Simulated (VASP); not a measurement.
Here is a VASP 6.6.1 calculation.

INCAR

```
  PREC = Accurate
  ENCUT = 600
  EDIFF = 1E-6
  ISMEAR = 0
  SIGMA = 0.05
  LREAL = F
  LASPH = T
  NELM = 60
  ALGO = Normal
  ISIF = 4
  LWAVE = F
  LCHARG = F
  GGA = PS
  IBRION = 2
  NSW = 60
  EDIFFG = -0.01
```

Contents of KPOINTS:

```
regular mesh
0
Gamma
  12 12 8
```

POSCAR

```
RuF2
1.0
    3.1980164978      0.0000000000      0.0000000000
   -1.5990082489      2.7695635288      0.0000000000
    0.0000000000      0.0000000000      4.2767290988
Ru F
1 2
Direct
    0.0000000000      0.0000000000      0.0000000000
    0.3333333333      0.6666666667      0.2223063709
    0.6666666667      0.3333333333      0.7776936291
```

Potentials or basis: VASP PAW PBE potentials, release 64 (Ru_pv, F).

Launch:

```console
$ cat potpaw_PBE.64/Ru_pv/POTCAR potpaw_PBE.64/F/POTCAR > POTCAR
$ mpirun -np 1 vasp_std > vasp.out
```

Question: Estimate the band gap on the k mesh.

Answer: 0.45 eV (least direct gap 0.87 eV).

Final structure:
```xyz
3
Lattice="3.2294 0.0000 0.0000 -1.6147 2.7968 0.0000 0.0000 0.0000 4.1939" Properties=species:S:1:pos:R:3 pbc="T T T"
Ru    0.0000    0.0000    4.1939
F     0.0000    1.8645    0.9510
F     1.6147    0.9323    3.2430
```

 A k mesh can miss the band edges.

Timing: the PBEsol cell relaxation behind this (3 atoms in its input) took 2.2 min on one MPI rank of Intel Xeon 6975P-C (Granite Rapids). The host was shared, so the time is rough.
